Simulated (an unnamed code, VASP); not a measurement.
## BaMg2Re2: VASP beside the unnamed code

POSCAR

```
BaMg2Re2
1.0
    4.5531280000      0.0000000000      0.0000000000
    0.0000000000      4.5531280000      0.0000000000
    0.0000000000      0.0000000000     11.0276760000
Re Mg Ba
4 4 2
Direct
    0.0000000000      0.5000000000      0.8670000000
    0.5000000000      0.0000000000      0.1330000000
    0.0000000000      0.0000000000      0.5000000000
    0.5000000000      0.5000000000      0.5000000000
    0.0000000000      0.0000000000      0.0000000000
    0.5000000000      0.5000000000      0.0000000000
    0.0000000000      0.5000000000      0.6310000000
    0.5000000000      0.0000000000      0.3690000000
    0.0000000000      0.5000000000      0.2530000000
    0.5000000000      0.0000000000      0.7470000000
```

File INCAR.step1:

```
SYSTEM = BaMg2Re2
PREC = Accurate
ENCUT = 520
ISMEAR = -1
SIGMA = 0.1
LREAL = .False.
LASPH = .True.
NELM = 100
NBANDS = 39
GGA = PE
ALGO = Normal
EDIFF = 1E-4
LWAVE = .True.
LCHARG = .False.
```

File INCAR.step2:

```
SYSTEM = BaMg2Re2
PREC = Accurate
ENCUT = 520
EDIFF = 1E-7
ISMEAR = -1
SIGMA = 0.1
LREAL = .False.
LASPH = .True.
NELM = 100
ALGO = Normal
ISIF = 2
LWAVE = .False.
LCHARG = .False.
METAGGA = R2SCAN
LMIXTAU = .True.
NBANDS = 39
ISTART = 1
```

KPOINTS

```
Automatic mesh
0
Gamma
  4 4 2
  0 0 0
```

Input for the unnamed code:

```yaml
crystal:
  lattice:
    - [4.553128, 0.0, 0.0]
    - [0.0, 4.553128, 0.0]
    - [0.0, 0.0, 11.027676]
  atoms:
    - { symbol: Re, position: [0.0, 0.5, 0.867] }
    - { symbol: Re, position: [0.5, 0.0, 0.133] }
    - { symbol: Mg, position: [0.0, 0.0, 0.0] }
    - { symbol: Mg, position: [0.5, 0.5, 0.0] }
    - { symbol: Mg, position: [0.0, 0.5, 0.631] }
    - { symbol: Mg, position: [0.5, 0.0, 0.369] }
    - { symbol: Ba, position: [0.0, 0.5, 0.253] }
    - { symbol: Ba, position: [0.5, 0.0, 0.747] }
    - { symbol: Re, position: [0.0, 0.0, 0.5] }
    - { symbol: Re, position: [0.5, 0.5, 0.5] }
  symmetry: { tolerance: 0.0003 }
kpoints:
  mp_grid: { grid: [4, 4, 2], shift: [0, 0, 0] }
magnetization:
  spin_polarized: false
scf:
  occupations: { method: fermi_dirac }
hamiltonian:
  pseudopotentials: { kind: paw }
  xc: r2scan
basis:
  ecutwfc: 500
output:
  forces: true
  stress: true
  eigenvalues: true
```

Alike in both runs: task single point; functional r2SCAN; k mesh 4 × 4 × 2; no spin polarisation.

|  | VASP | unnamed code |
| --- | --- | --- |
| version | VASP 6.6.1 | unnamed code |
| potentials or method | VASP PAW PBE potentials, release 64 (Re, Mg, Ba_sv) | PAW plane waves |
| plane-wave cutoff (eV) | 520 | 500 |
| occupations | fermi-dirac, width 0.1 eV | fermi-dirac |
| valence electrons in the cell | 56 | 120 |

VASP gave:

| Item | Value |
| --- | --- |
| gap on the k mesh at the Fermi level (eV) | none |
| pressure (GPa) | 1.0 |
| rms of the force components (eV/Å) | 0.163 |

Problem. Estimate the unnamed code's values.

Solution. gap on the k mesh at the Fermi level (eV): none; pressure (GPa): 0.8; rms of the force components (eV/Å): 0.146.

VASP's potentials were made for PBE, not for r2SCAN. A gap of «none» marks a metal or a gap that the smearing closes. VASP's potentials hold 56 valence electrons a cell and the unnamed code's 120, so a difference there can come from the potentials and not from the codes.

Spin-orbit coupling is off throughout.

Cost of the runs:

|  | VASP | unnamed code |
| --- | --- | --- |
| wall time | not given | 19 s |
| run on | 1 core | 1 thread |
| processor | Intel Xeon 6975P-C (Granite Rapids) | Intel Xeon 6975P-C (Granite Rapids) |
| launch command | `mpirun -np 1 vasp_std > vasp.out` | `dft run input.yaml --threads 1 --pin off --max-ram 2560MiB --backend cpu --events-out ev --progress --plain --runs-dir out` |

Each run was timed once on a host shared with other jobs, which can slow it. A time includes anything else that the run computed. The unnamed code was a development build.
